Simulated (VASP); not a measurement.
The system is Tl2Te2S.

```
CELL_PARAMETERS angstrom
4.38543 0.00000 0.00000
-2.19272 3.79789 0.00000
0.00000 0.00000 9.14456
ATOMIC_POSITIONS crystal
Tl 0.00000 0.00000 0.27670
Tl 0.00000 0.00000 0.72330
Te 0.33333 0.66667 0.50000
Te 0.66667 0.33333 0.50000
S 0.00000 0.00000 0.00000
```

The cell was generated, and may not be a known phase.

```yaml
Program: VASP 6.6.1
Task: relaxation of cell and atoms
Functional: PBE
Potentials_or_basis: VASP PAW PBE potentials, release 64 (Tl_d, Te, S)
Cutoff: 500 eV
k_mesh: 3 × 3 × 2
Occupations: gaussian, width 0.15 eV
Spin: no spin polarisation
```

At the start: pressure 23.0 GPa; volume 30.46 Å³/atom.

Problem. How do energy, volume and symmetry change on relaxing?

Solution. Over 15 steps the energy falls by 980.5 meV/atom and the volume is 43.18 Å³/atom (+41.8 %); space group P6/mmm (No. 191, to 0.1 Å) before and after.

Step by step:
| step | energy change (eV) | largest force (eV/Å) | pressure (GPa) | volume (Å³) |
| --- | --- | --- | --- | --- |
| 1 | 0.0000 | 1.8834 | 23.03 | 152.31 |
| 2 | -4.4857 | 0.1427 | -2.21 | 267.76 |
| 3 | -4.7696 | 0.2429 | -0.02 | 226.76 |
| 4 | -4.7776 | 0.2097 | -0.64 | 234.08 |
| 5 | -4.7789 | 0.2171 | -0.49 | 232.24 |
| 6 | -4.8236 | 0.1620 | -0.14 | 228.27 |
| 7 | -4.8255 | 0.2700 | -0.04 | 227.39 |
| 8 | -4.8330 | 0.2544 | -0.04 | 226.65 |
| 9 | -4.8532 | 0.2071 | -0.02 | 224.41 |
| 10 | -4.8840 | 0.1117 | 0.06 | 219.86 |
| 11 | -4.8878 | 0.1139 | 0.56 | 210.44 |
| 12 | -4.8985 | 0.0665 | 0.23 | 215.66 |
| 13 | -4.8997 | 0.0127 | 0.33 | 213.69 |
| 14 | -4.8858 | 0.1920 | -0.67 | 221.47 |
| 15 | -4.9025 | 0.0477 | 0.02 | 215.91 |

Final structure:
```cif
data_structure
_symmetry_space_group_name_H-M 'P 1'
_symmetry_Int_Tables_number 1
_cell_length_a 5.4030
_cell_length_b 5.4030
_cell_length_c 8.5402
_cell_angle_alpha 90.000
_cell_angle_beta 90.000
_cell_angle_gamma 120.000
_cell_volume 215.91
loop_
_atom_site_label
_atom_site_type_symbol
_atom_site_fract_x
_atom_site_fract_y
_atom_site_fract_z
_atom_site_occupancy
Tl1 Tl 0.00000 0.00000 0.29217 1
Tl2 Tl 0.00000 0.00000 0.70783 1
Te1 Te 0.33333 0.66667 0.50000 1
Te2 Te 0.66667 0.33333 0.50000 1
S1 S 0.00000 0.00000 0.00000 1
```

Caveat: the k points lie up to 0.45 Å⁻¹ apart in the final cell, too coarse for converged energies and pressures of a metal; the volume moved by over 15 % at a fixed basis, so the end points are rough; the relaxation stopped at a loose force limit of 0.08 eV/Å, so its end isn't a converged minimum.

The PBE cell relaxation behind this (5 atoms in its input) needed 8.3 min of wall time on one MPI rank of Intel Xeon (Emerald Rapids). Command: `mpirun -np 1 vasp_std > vasp.out`. The host was shared with other jobs.
